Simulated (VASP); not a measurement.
# CuPt2 (Fm-3m) in VASP: single point with PBE

Aim: the single point of CuPt2 with PBE.

Program: VASP 6.6.1. These are calculated values, not measurements. Logs are shortened: lines on timing, memory, paths and dates and some standing lists are left out, and cuts for length are marked.

## (1) The cell of the first run

It takes space group Fm-3m (No. 225, cubic). The conventional cell has a = 5.799 Å, b = 5.799 Å, c = 5.799 Å, α = 90.00°, β = 90.00°, γ = 90.00°. Within 3.3 Å of Cu (site symmetry m-3m) lie 8 Pt at 2.51 Å. Pt (site symmetry -43m) has 4 Cu at 2.51 Å and 6 Pt at 2.90 Å within 3.3 Å.

## (2) Single point, PBE

File INCAR:

```
  PREC = Accurate
  ENCUT = 600
  EDIFF = 1E-6
  ISMEAR = 0
  SIGMA = 0.1
  LREAL = False
  LASPH = True
  NELM = 120
  ALGO = Normal
  ISIF = 2
  LWAVE = False
  LCHARG = True
  GGA = PE
  LELF = True
  LVHAR = True
  NBANDS = 22
  GGA_COMPAT = False
```

File KPOINTS:

```
regular mesh
0
Gamma
  14 14 14
```

File POSCAR:

```
CuPt2
1.0
    0.0000000000      2.8994288351      2.8994288351
    2.8994288351      0.0000000000      2.8994288351
    2.8994288351      2.8994288351      0.0000000000
Cu Pt
1 2
Direct
    0.0000000000      0.0000000000      0.0000000000
    0.2500000000      0.2500000000      0.2500000000
    0.7500000000      0.7500000000      0.7500000000
```

Potentials or basis: VASP PAW PBE potentials, release 64 (Cu, Pt).

On the command line:

```bash
$ cat potpaw_PBE.64/Cu/POTCAR potpaw_PBE.64/Pt/POTCAR > POTCAR
$ mpirun -np 1 vasp_std > vasp.out
```

OUTCAR:

```text
PREC = Accurate
   ENCUT = 600
   EDIFF = 1E-6
   ISMEAR = 0
   LREAL = False
   LASPH = True
   NELM = 120
   ISIF = 2
   GGA = PE

 ion  position               nearest neighbor table
   1  0.000  0.000  0.000-   3 2.51   3 2.51   3 2.51   2 2.51   3 2.51   2 2.51   2 2.51   2 2.51

   2  0.250  0.250  0.250-   1 2.51   1 2.51   1 2.51   1 2.51   3 2.90   3 2.90   3 2.90   3 2.90
                             3 2.90   3 2.90
   3  0.750  0.750  0.750-   1 2.51   1 2.51   1 2.51   1 2.51   2 2.90   2 2.90   2 2.90   2 2.90
                             2 2.90   2 2.90

  LATTYP: Found a face centered cubic cell.
 ALAT       =     5.7988576702

  Lattice vectors:

 A1 = (   0.0000000000,   2.8994288351,   2.8994288351)
 A2 = (   2.8994288351,   0.0000000000,   2.8994288351)
 A3 = (   2.8994288351,   2.8994288351,   0.0000000000)

Analysis of symmetry for initial positions (statically):
=====================================================================
 Subroutine PRICEL returns:
 Original cell was already a primitive cell.

 Routine SETGRP: Setting up the symmetry group for a
 face centered cubic supercell.

 Subroutine GETGRP returns: Found 48 space group operations
 (whereof 48 operations were pure point group operations)
 out of a pool of 48 trial point group operations.

The static configuration has the point symmetry O_h .

Analysis of symmetry for dynamics (positions and initial velocities):
=====================================================================
 Subroutine PRICEL returns:
 Original cell was already a primitive cell.

 Routine SETGRP: Setting up the symmetry group for a
 face centered cubic supercell.

 Subroutine GETGRP returns: Found 48 space group operations
 (whereof 48 operations were pure point group operations)
 out of a pool of 48 trial point group operations.

The dynamic configuration has the point symmetry O_h .

 Subroutine INISYM returns: Found 48 space group operations
 (whereof 48 operations are pure point group operations),
 and found     1 'primitive' translations

----------------------------------------------------------------------------------------

                                     Primitive cell

  volume of cell :      48.7492

  direct lattice vectors                    reciprocal lattice vectors
     0.000000000  2.899428835  2.899428835    -0.172447757  0.172447757  0.172447757
     2.899428835  0.000000000  2.899428835     0.172447757 -0.172447757  0.172447757
     2.899428835  2.899428835  0.000000000     0.172447757  0.172447757 -0.172447757

  length of vectors
     4.100411582  4.100411582  4.100411582     0.298688277  0.298688277  0.298688277

  position of ions in fractional coordinates (direct lattice)
     0.000000000  0.000000000  0.000000000
     0.250000000  0.250000000  0.250000000
     0.750000000  0.750000000  0.750000000

  ion indices of the primitive-cell ions
   primitive index   ion index
                 1           1
                 2           2
                 3           3

----------------------------------------------------------------------------------------

 KPOINTS: regular mesh

Automatic generation of k-mesh.
 Grid dimensions read from file:
 generate k-points for:   14   14   14

 Generating k-lattice:

  Cartesian coordinates                     Fractional coordinates (reciprocal lattice)
    -0.012317697  0.012317697  0.012317697     0.071428571  0.000000000  0.000000000
     0.012317697 -0.012317697  0.012317697     0.000000000  0.071428571  0.000000000
     0.012317697  0.012317697 -0.012317697     0.000000000  0.000000000  0.071428571

  Length of vectors
     0.021334877  0.021334877  0.021334877

  Shift w.r.t. Gamma in fractional coordinates (k-lattice)
     0.000000000  0.000000000  0.000000000

 Subroutine IBZKPT returns following result:
 ===========================================

 Found    104 irreducible k-points:

 Following reciprocal coordinates:
            Coordinates               Weight
  0.000000  0.000000  0.000000      1.000000
  0.071429  0.000000  0.000000      8.000000
  0.142857  0.000000  0.000000      8.000000
  0.214286  0.000000  0.000000      8.000000
  0.285714  0.000000  0.000000      8.000000
  0.357143  0.000000  0.000000      8.000000
[... 16 lines left out ...]
  0.214286  0.142857  0.000000     24.000000
  0.285714  0.142857  0.000000     24.000000
 [... further k-points ...]
   k-points           NKPTS =    104   k-points in BZ     NKDIM =    104   number of bands    NBANDS=     22
   number of dos      NEDOS =    301   number of ions     NIONS =      3
   total plane-waves  NPLWV =  46656
   dimension x,y,z NGX =    36 NGY =   36 NGZ =   36
   dimension x,y,z NGXF=    72 NGYF=   72 NGZF=   72
   ions per type =               1   2
   NGX,Y,Z   is equivalent  to a cutoff of  14.60, 14.60, 14.60 a.u.
   NGXF,Y,Z  is equivalent  to a cutoff of  29.19, 29.19, 29.19 a.u.
 SYSTEM =  unknown system
   PREC   = accura    normal or accurate (medium, high low for compatibility)
   ISTART =      0    job   : 0-new  1-cont  2-samecut
   ICHARG =      2    charge: 1-file 2-atom 10-const
   ISPIN  =      1    spin polarized calculation?
   LNONCOLLINEAR =      F non collinear calculations
   LSORBIT =      F    spin-orbit coupling
   LASPH  =      T    aspherical Exc in radial PAW
   ENCUT  =  600.0 eV  44.10 Ry    6.64 a.u.   8.19  8.19  8.19*2*pi/ulx,y,z
   NELM   =    120;   NELMIN=  2; NELMDL= -5     # of ELM steps
   EDIFF  = 0.1E-05   stopping-criterion for ELM
   LREAL  =      F    real-space projection
   EDIFFG = 0.1E-04   stopping-criterion for IOM
   NSW    =      0    number of steps for IOM
   IBRION =     -1    ionic relax: 0-MD 1-quasi-New 2-CG
   NFREE  =      0    steps in history (QN), initial steepest desc. (CG)
   ISIF   =      2    stress and relaxation
   ISYM   =      2    0-nonsym 1-usesym 2-fastsym
   POTIM  = 0.5000    time-step for ionic-motion
   TEBEG  =    0.0;   TEEND  =   0.0 temperature during run
   PSTRESS=    0.0 pullay stress
   NELECT =      31.0000    total number of electrons
   NUPDOWN=      -1.0000    fix difference up-down
   EMIN   =  10.00;   EMAX   =-10.00  energy-range for DOS
   EFERMI =   0.00;   METHOD = LEGACY
   ISMEAR =     0;   SIGMA  =   0.10  broadening in eV -4-tet -1-fermi 0-gaus
   EFERMI_NEDOS =   21; number of points for ismear=-14 and -15
   IALGO  =     38    algorithm
   IMIX   =      4    mixing-type and parameters
     AMIX     =   0.40;   BMIX     =  1.00
     AMIX_MAG =   1.60;   BMIX_MAG =  1.00
  volume/ion in A,a.u.               =      16.25       109.66
  Fermi-wavevector in a.u.,A,eV,Ry     =   1.407796  2.660348 26.965230  1.981889
  Thomas-Fermi vector in A             =   2.530019
   LORBIT       =      0    0 simple, 1 ext, 2 COOP (PROOUT), +10 PAW based schemes
   GGA     = PE    functional components
   LHFCALC =     F    Hartree Fock is set to
   AEXX    =    0.0000 exact exchange contribution
   IVDW    =     0    specifies the selected vdW correction
   LEPSILON=     F    determine dielectric tensor
   LRPA    =     F    only Hartree local field effects (RPA)
 non-spin polarized calculation
 Gauss-broadening in eV      SIGMA  =   0.10
  energy-cutoff  :      600.00
  volume of cell :       48.75
 maximum number of plane-waves:      1660
 NGX is ok and might be reduce to    36

 number of electron      31.0000007 magnetization

 Free energy of the ion-electron system (eV)
  ---------------------------------------------------
  ext. energy  EPLUGINS =         0.00000000
  ---------------------------------------------------
  free energy    TOTEN  =       -15.18309458 eV

  energy without entropy =      -15.16088181  energy(sigma->0) =      -15.17198820

 E-fermi :   7.4992     XC(G=0): -12.2231

 val. band max:        7.4989376341   @ k =   0.2857   0.0714   0.0000
 cond. band min:       7.5096080780   @ k =  -0.3571   0.5000   0.1429
 fundamental gap:      0.0106704439
 Fermi energy:         7.4991752234

 k-point     1 :       0.0000    0.0000    0.0000
  band No.  band energies     occupation
      1      -0.8060      2.00000
      2       2.5339      2.00000
      3       2.5339      2.00000
      4       3.3028      2.00000
      5       3.3028      2.00000
      6       3.3028      2.00000
[... 14 lines left out ...]
     21      17.3152      0.00000
     22      17.8871      0.00000

 k-point     2 :       0.0714    0.0000    0.0000
  band No.  band energies     occupation
      1      -0.7235      2.00000
      2       2.5734      2.00000
      3       2.5734      2.00000
      4       3.2751      2.00000
      5       3.3308      2.00000
      6       3.3308      2.00000
[... 14 lines left out ...]
     21      17.7056      0.00000
     22      17.8902      0.00000

 k-point     3 :       0.1429    0.0000    0.0000
  band No.  band energies     occupation
      1      -0.4792      2.00000
      2       2.6902      2.00000
      3       2.6902      2.00000
      4       3.2171      2.00000
      5       3.4102      2.00000
      6       3.4102      2.00000
[... 14 lines left out ...]
     21      17.7304      0.00000
     22      17.8909      0.00000

 k-point     4 :       0.2143    0.0000    0.0000
  band No.  band energies     occupation
      1      -0.0838      2.00000
      2       2.8796      2.00000
      3       2.8796      2.00000
      4       3.1733      2.00000
      5       3.5266      2.00000
      6       3.5266      2.00000
[... 14 lines left out ...]
     21      17.6813      0.00000
     22      17.8727      0.00000

 k-point     5 :       0.2857    0.0000    0.0000
  band No.  band energies     occupation
      1       0.4406      2.00000
      2       3.1308      2.00000
      3       3.1308      2.00000
      4       3.1721      2.00000
      5       3.6549      2.00000
      6       3.6549      2.00000
[... 417 lines left out ...]
 k-point    22 :       0.1429    0.1429    0.0000
  band No.  band energies     occupation
      1      -0.3808      2.00000
      2       2.6782      2.00000
      3       2.7906      2.00000
      4       3.1030      2.00000
      5       3.4650      2.00000
      6       3.4650      2.00000
[... 14 lines left out ...]
     21      16.5550      0.00000
     22      19.0508      0.00000

 k-point    23 :       0.2143    0.1429    0.0000
  band No.  band energies     occupation
      1      -0.1029      2.00000
      2       2.7845      2.00000
      3       2.9080      2.00000
      4       3.0612      2.00000
      5       3.5467      2.00000
      6       3.5588      2.00000
[... 14 lines left out ...]
     21      16.7591      0.00000
     22      19.2490      0.00000

 k-point    24 :       0.2857    0.1429    0.0000
  band No.  band energies     occupation
      1       0.3105      2.00000
      2       2.9261      2.00000
      3       2.9567      2.00000
      4       3.2083      2.00000
      5       3.6423      2.00000
      6       3.7056      2.00000
[... 14 lines left out ...]
     21      17.4139      0.00000
     22      19.0874      0.00000

 [... further k-points ...]

------------------------ aborting loop because EDIFF is reached ----------------------------------------

  FORCE on cell =-STRESS in cart. coord.  units (eV):
  Direction    XX          YY          ZZ          XY          YZ          ZX
  --------------------------------------------------------------------------------------
  -------------------------------------------------------------------------------------
  Total       -0.0221460     -0.0221460     -0.0221460     -0.0000000     -0.0000000     -0.0000000
  in kB       -0.7278456     -0.7278456     -0.7278456     -0.0000000     -0.0000000     -0.0000000
  external PRESSURE =      -0.7278456 kB  Pullay stress =       0.0000000 kB

 VOLUME and BASIS-vectors are now :
 -----------------------------------------------------------------------------
  energy-cutoff  :      600.00
  volume of cell :       48.75
      direct lattice vectors                 reciprocal lattice vectors
     0.000000000  2.899428835  2.899428835    -0.172447757  0.172447757  0.172447757
     2.899428835  0.000000000  2.899428835     0.172447757 -0.172447757  0.172447757
     2.899428835  2.899428835  0.000000000     0.172447757  0.172447757 -0.172447757

 POSITION                                       TOTAL-FORCE (eV/Angst)
 -----------------------------------------------------------------------------------
      0.00000      0.00000      0.00000        -0.000000     -0.000000     -0.000000
      1.44971      1.44971      1.44971        -0.000000      0.000000      0.000000
      4.34914      4.34914      4.34914         0.000000      0.000000     -0.000000
 -----------------------------------------------------------------------------------
    total drift:                                0.000000      0.000000      0.000000

  FREE ENERGIE OF THE ION-ELECTRON SYSTEM (eV)
  ---------------------------------------------------
  free  energy   TOTEN  =       -15.1830945795 eV

  energy  without entropy=      -15.1608818135  energy(sigma->0) =      -15.17198820
```

Wall time 1.9 min (1 thread of Intel Xeon (Emerald Rapids), shared host); peak memory 0.3 GiB.

Results:

```
Free energy            : -15.1831 eV
Pressure               : -0.1 GPa
Band gap on the k mesh : zero (an odd number of electrons rules out a gap without spin polarisation)
```

Caveat: spin-orbit coupling is left out, which moves the levels of the heavy elements.
